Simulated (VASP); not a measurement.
# Co12Si24B (a cell with a defect) in VASP: further runs, part 2 of 2

VASP 6.6.1.

**3. Single point, PBE**

The input, INCAR:

```
ALGO = Normal
EDIFF = 1E-6
ENCUT = 520
GGA = PE
GGA_COMPAT = False
ISIF = 2
ISMEAR = 1
LASPH = True
LCHARG = False
LREAL = Auto
LWAVE = False
NBANDS = 128
NELM = 120
PREC = Accurate
SIGMA = 0.1
```

The input, KPOINTS:

```
k-points
0
Gamma
  1 1 1
```

The input, POSCAR:

```
Co12Si24B
1.0
    0.0000000000      5.3602887400      5.3602887400
    5.3602887400      0.0000000000      5.3602887400
    8.0404331200      8.0404331200      0.0000000000
Co Si B
12 24 1
Direct
    0.0073232062     -0.0009369831      0.0004308847
    0.0083508561     -0.0006781351      0.3328456266
    0.0202311863     -0.0057638686      0.6629211288
   -0.0412066422      0.5190896675      0.0059313347
    0.0097704625      0.4957879377      0.3313615648
    0.0149521796      0.4967383529      0.6638913502
    0.4923663870      0.0212604219     -0.0025368036
    0.5120453642     -0.0061951887      0.3343831060
    0.5138671877     -0.0023120956      0.6674311470
    0.4973991382      0.4976896077     -0.0034929710
    0.5013579735      0.5006878603      0.3358289858
    0.5215435466      0.4883287313      0.6729178540
    0.3804535724      0.3690491494      0.2496517252
    0.1165832720      0.1334118430      0.0840990765
    0.3811732164      0.3686375111      0.5855253604
    0.1393557393      0.1234370072      0.4159994804
    0.2964608955      0.4113242974      0.9263125368
    0.1422122085      0.1240579626      0.7496471160
    0.3773019697      0.8746893549      0.2501890719
    0.1187927612      0.6344780412      0.0835060114
    0.3849089294      0.8653164456      0.5855866133
    0.1338118215      0.6262192510      0.4168879897
    0.3771632645      0.8747230284      0.9156036609
    0.1354413046      0.6288768504      0.7445797273
    0.8706011423      0.3723427220      0.2535510798
    0.6426740549      0.1213862782      0.0836832407
    0.8883260270      0.3673111833      0.5807661018
    0.6339461669      0.1269316884      0.4184303818
    0.8774735333      0.3685959089      0.9124133477
    0.6552149838      0.1188981659      0.7466384473
    0.8825696207      0.8676693039      0.2519116781
    0.6002008765      0.6443376780      0.0849930582
    0.8835110812      0.8708209066      0.5805379425
    0.6370335005      0.6205647982      0.4197064324
    0.8764502675      0.8841789556      0.9133257364
    0.6488128100      0.6280012446      0.7466075410
    0.5919350904      0.3006644004      0.8751192747
```

Potentials or basis: VASP PAW PBE potentials, release 64 (Co, Si, B).

Started as:

```
$ cat potpaw_PBE.64/Co/POTCAR potpaw_PBE.64/Si/POTCAR potpaw_PBE.64/B/POTCAR > POTCAR
$ mpirun -np 1 vasp_gam > vasp.out
```

OUTCAR:

```text
EDIFF = 1E-6
   ENCUT = 520
   GGA = PE
   ISIF = 2
   ISMEAR = 1
   LASPH = True
   LREAL = Auto
   NELM = 120
   PREC = Accurate

 ion  position               nearest neighbor table
   1  0.007  0.999  0.000-  26 2.26  20 2.26  14 2.29  23 2.29  29 2.29  18 2.33  35 2.33  31 2.34

   2  0.008  0.999  0.333-  19 2.28  33 2.30  22 2.31  25 2.31  14 2.31  28 2.32  31 2.35  16 2.35

   3  0.020  0.994  0.663-  21 2.26  30 2.26  24 2.26  16 2.29  27 2.31  35 2.33  18 2.36  33 2.38
[... 52 lines left out ...]
                            24 2.78  32 2.87
  30  0.655  0.119  0.747-  37 2.22   3 2.26  12 2.29   7 2.34   9 2.36  35 2.53  27 2.58  33 2.67
                            15 2.77  23 2.80  17 3.07
  31  0.883  0.868  0.252-   8 2.29   5 2.30   1 2.34   2 2.35  20 2.61  26 2.64  34 2.64  22 2.67
                            14 2.68  28 2.73
  32  0.600  0.644  0.085-   4 2.22  11 2.34   7 2.34  10 2.37  23 2.56  19 2.57  13 2.66  35 2.77
                            25 2.81  29 2.87
  33  0.884  0.871  0.581-   9 2.29   2 2.30   6 2.32   3 2.38  36 2.56  22 2.63  28 2.64  30 2.67
                            24 2.67  16 2.73
  34  0.637  0.621  0.420-   5 2.31   8 2.31  12 2.35  11 2.36  31 2.64  27 2.64  21 2.65  25 2.67
                            15 2.72  19 2.76
  35  0.876  0.884  0.913-   4 2.27   3 2.33   1 2.33   7 2.38  30 2.53  26 2.64  20 2.67  18 2.71
                            24 2.73  32 2.77
  36  0.649  0.628  0.747-   6 2.27   9 2.29  37 2.30  10 2.33  12 2.34  33 2.56  29 2.56  23 2.69
                            21 2.71  27 2.73  17 3.10
  37  0.592  0.301  0.875-  17 1.83   7 2.14  10 2.16  26 2.19  12 2.19  30 2.22  36 2.30

  LATTYP: Found a face centered orthorhombic cell.
 ALAT       =     7.5805930343
 B/A-ratio  =     1.7320508076
 C/A-ratio  =     2.4494897458

  Lattice vectors:

 A1 = (   8.0404331200,   8.0404331200,   0.0000000000)
 A2 = (   2.6801443800,   8.0404331200,  -5.3602887400)
 A3 = (   0.0000000000,   5.3602887400,   5.3602887400)

Analysis of symmetry for initial positions (statically):
=====================================================================
 Subroutine PRICEL returns:
 Original cell was already a primitive cell.

 Routine SETGRP: Setting up the symmetry group for a
 face centered orthorhombic supercell.

 Subroutine GETGRP returns: Found  1 space group operations
 (whereof  1 operations were pure point group operations)
 out of a pool of  8 trial point group operations.

The static configuration has the point symmetry C_1 .

Analysis of symmetry for dynamics (positions and initial velocities):
=====================================================================
 Subroutine PRICEL returns:
 Original cell was already a primitive cell.

 Routine SETGRP: Setting up the symmetry group for a
 face centered orthorhombic supercell.

 Subroutine GETGRP returns: Found  1 space group operations
 (whereof  1 operations were pure point group operations)
 out of a pool of  8 trial point group operations.

The dynamic configuration has the point symmetry C_1 .

 Subroutine INISYM returns: Found  1 space group operations
 (whereof  1 operations are pure point group operations),
 and found     1 'primitive' translations

----------------------------------------------------------------------------------------

                                     Primitive cell

[... 115 lines left out ...]
 Following reciprocal coordinates:
            Coordinates               Weight
  0.000000  0.000000  0.000000      1.000000
   k-points           NKPTS =      1   k-points in BZ     NKDIM =      1   number of bands    NBANDS=    128
   number of dos      NEDOS =    301   number of ions     NIONS =     37
   total plane-waves  NPLWV = 282240
   dimension x,y,z NGX =    56 NGY =   56 NGZ =   90
   dimension x,y,z NGXF=   112 NGYF=  112 NGZF=  180
   ions per type =              12  24   1
   NGX,Y,Z   is equivalent  to a cutoff of  12.28, 12.28, 13.16 a.u.
   NGXF,Y,Z  is equivalent  to a cutoff of  24.56, 24.56, 26.32 a.u.
 SYSTEM =  unknown system
   PREC   = accura    normal or accurate (medium, high low for compatibility)
   ISTART =      0    job   : 0-new  1-cont  2-samecut
   ICHARG =      2    charge: 1-file 2-atom 10-const
   ISPIN  =      1    spin polarized calculation?
   LNONCOLLINEAR =      F non collinear calculations
   LSORBIT =      F    spin-orbit coupling
   LASPH  =      T    aspherical Exc in radial PAW
   ENCUT  =  520.0 eV  38.22 Ry    6.18 a.u.  14.09 14.09 21.14*2*pi/ulx,y,z
   NELM   =    120;   NELMIN=  2; NELMDL= -5     # of ELM steps
   EDIFF  = 0.1E-05   stopping-criterion for ELM
   LREAL  =      T    real-space projection
   EDIFFG = 0.1E-04   stopping-criterion for IOM
   NSW    =      0    number of steps for IOM
   IBRION =     -1    ionic relax: 0-MD 1-quasi-New 2-CG
   NFREE  =      0    steps in history (QN), initial steepest desc. (CG)
   ISIF   =      2    stress and relaxation
   ISYM   =      2    0-nonsym 1-usesym 2-fastsym
   POTIM  = 0.5000    time-step for ionic-motion
   TEBEG  =    0.0;   TEEND  =   0.0 temperature during run
   PSTRESS=    0.0 pullay stress
   NELECT =     207.0000    total number of electrons
   NUPDOWN=      -1.0000    fix difference up-down
   EMIN   =  10.00;   EMAX   =-10.00  energy-range for DOS
   EFERMI =   0.00;   METHOD = LEGACY
   ISMEAR =     1;   SIGMA  =   0.10  broadening in eV -4-tet -1-fermi 0-gaus
   EFERMI_NEDOS =   21; number of points for ismear=-14 and -15
   IALGO  =     38    algorithm
   IMIX   =      4    mixing-type and parameters
     AMIX     =   0.40;   BMIX     =  1.00
     AMIX_MAG =   1.60;   BMIX_MAG =  1.00
  volume/ion in A,a.u.               =      12.49        84.27
  Fermi-wavevector in a.u.,A,eV,Ry     =   1.252669  2.367201 21.349986  1.569180
  Thomas-Fermi vector in A             =   2.386558
   LORBIT       =      0    0 simple, 1 ext, 2 COOP (PROOUT), +10 PAW based schemes
   GGA     = PE    functional components
   LHFCALC =     F    Hartree Fock is set to
   AEXX    =    0.0000 exact exchange contribution
   IVDW    =     0    specifies the selected vdW correction
   LEPSILON=     F    determine dielectric tensor
   LRPA    =     F    only Hartree local field effects (RPA)
 non-spin polarized calculation
 Methfessel and Paxton  Order N= 1 SIGMA  =   0.10
  energy-cutoff  :      520.00
  volume of cell :      462.05
 maximum number of plane-waves:      6237
   NGX = 29   NGY = 29   NGZ = 43

 number of electron     207.0000009 magnetization

 Free energy of the ion-electron system (eV)
  ---------------------------------------------------
  ext. energy  EPLUGINS =         0.00000000
  ---------------------------------------------------
  free energy    TOTEN  =      -233.00037628 eV

  energy without entropy =     -232.97991781  energy(sigma->0) =     -232.99355679

 E-fermi :  10.4961     XC(G=0): -11.8025

 val. band max:       10.3127557554   @ k =   0.0000   0.0000   0.0000
 cond. band min:      10.4971712169   @ k =   0.0000   0.0000   0.0000
 fundamental gap:      0.1844154615
 Fermi energy:        10.4961409381

 k-point     1 :       0.0000    0.0000    0.0000
  band No.  band energies     occupation
      1      -3.1481      2.00000
      2      -1.6269      2.00000
      3      -1.3585      2.00000
      4      -0.2383      2.00000
      5      -0.1318      2.00000
      6       0.1016      2.00000
[... 107 lines left out ...]
    114      12.3081     -0.00000
    115      12.5181      0.00000
 [bands above 115 left out]

------------------------ aborting loop because EDIFF is reached ----------------------------------------

  FORCE on cell =-STRESS in cart. coord.  units (eV):
  Direction    XX          YY          ZZ          XY          YZ          ZX
  --------------------------------------------------------------------------------------
  -------------------------------------------------------------------------------------
  Total        2.8038134      7.8787112     -1.4068600    -13.4616426      2.8533379    -11.8018548
  in kB        9.7224087     27.3199534     -4.8783805    -46.6791383      9.8941385    -40.9237141
  external PRESSURE =      10.7213272 kB  Pullay stress =       0.0000000 kB

 VOLUME and BASIS-vectors are now :
 -----------------------------------------------------------------------------
  energy-cutoff  :      520.00
  volume of cell :      462.05
      direct lattice vectors                 reciprocal lattice vectors
     0.000000000  5.360288740  5.360288740    -0.093278557  0.093278557  0.093278557
     5.360288740  0.000000000  5.360288740     0.093278557 -0.093278557  0.093278557
     8.040433120  8.040433120  0.000000000     0.062185705  0.062185705 -0.062185705

 POSITION                                       TOTAL-FORCE (eV/Angst)
 -----------------------------------------------------------------------------------
      5.35873      0.04272      5.39452         0.004040      0.003853     -0.002607
      8.03288      2.72099      5.40142        -0.004694      0.002270     -0.001753
     10.65957      5.43862      5.43784        -0.001373     -0.001873      0.004377
      2.83016      5.18710      7.92188         0.024767     -0.019635     -0.020202
      5.32186      2.71666      2.70994         0.000132      0.006902      0.002731
      8.00064      5.41812      2.74281        -0.006189     -0.004386      0.002143
[... 29 lines left out ...]
      9.36932      9.48087      6.84409        -0.002805      0.004777     -0.006684
      8.64799     10.20928      4.78459        -0.006241      0.016176      0.013794
 -----------------------------------------------------------------------------------
    total drift:                                0.004789     -0.002873      0.001391

  FREE ENERGIE OF THE ION-ELECTRON SYSTEM (eV)
  ---------------------------------------------------
  free  energy   TOTEN  =      -233.0003762807 eV

  energy  without entropy=     -232.9799178074  energy(sigma->0) =     -232.99355679
```

Wall time 8.3 min (1 thread of Intel Xeon 8259CL, shared host); peak memory 0.59 GiB.

What came out:

```yaml
Free_energy: -233.0004 eV
Pressure: 1.1 GPa
Largest_force: 0.038 eV/Å
Band_gap_on_the_k_mesh: zero (an odd number of electrons rules out a gap without spin polarisation)
```

Forces on the atoms (eV/Å):
```
Co   0.004  0.004 -0.003
Co  -0.005  0.002 -0.002
Co  -0.001 -0.002  0.004
Co   0.025 -0.020 -0.020
Co   0.000  0.007  0.003
Co  -0.006 -0.004  0.002
Co   0.001  0.007 -0.007
Co  -0.002  0.001 -0.003
Co   0.000  0.004  0.005
Co   0.020  0.005  0.004
Co  -0.001  0.003 -0.004
Co  -0.009 -0.018  0.006
Si  -0.008 -0.002 -0.001
Si   0.001 -0.007  0.014
Si   0.005  0.000 -0.007
Si   0.006  0.000  0.011
Si  -0.006 -0.011 -0.010
Si   0.011 -0.004  0.000
Si  -0.003  0.001 -0.002
Si  -0.004 -0.008  0.002
Si  -0.006  0.005 -0.009
Si   0.007  0.001  0.005
Si  -0.003  0.004 -0.008
Si  -0.002  0.016  0.005
Si  -0.006  0.001  0.000
Si  -0.006 -0.014  0.013
Si  -0.007  0.001 -0.003
Si   0.005  0.004  0.004
Si  -0.009 -0.002 -0.011
Si   0.014  0.012  0.009
Si  -0.012  0.003 -0.004
Si   0.000  0.001  0.006
Si  -0.005 -0.005 -0.010
Si   0.007  0.003  0.007
Si   0.006 -0.007 -0.004
Si  -0.003  0.005 -0.007
B   -0.006  0.016  0.014
```

Levels at points of the mesh, in eV from the Fermi level:
```tsv
k point	band 99	band 100	band 101	band 102	band 103	band 104	band 105	band 106	band 107	band 108
(0.00, 0.00, 0.00)	-0.89	-0.79	-0.71	-0.53	-0.18	0.00	0.22	0.32	0.54	1.08
```

Caveat: the k points lie up to 1.02 Å⁻¹ apart, too coarse for converged energies and pressures of a metal; the run has no spin polarisation.

The gap in the log of VASP goes by the Fermi energy; the results here count the filled bands.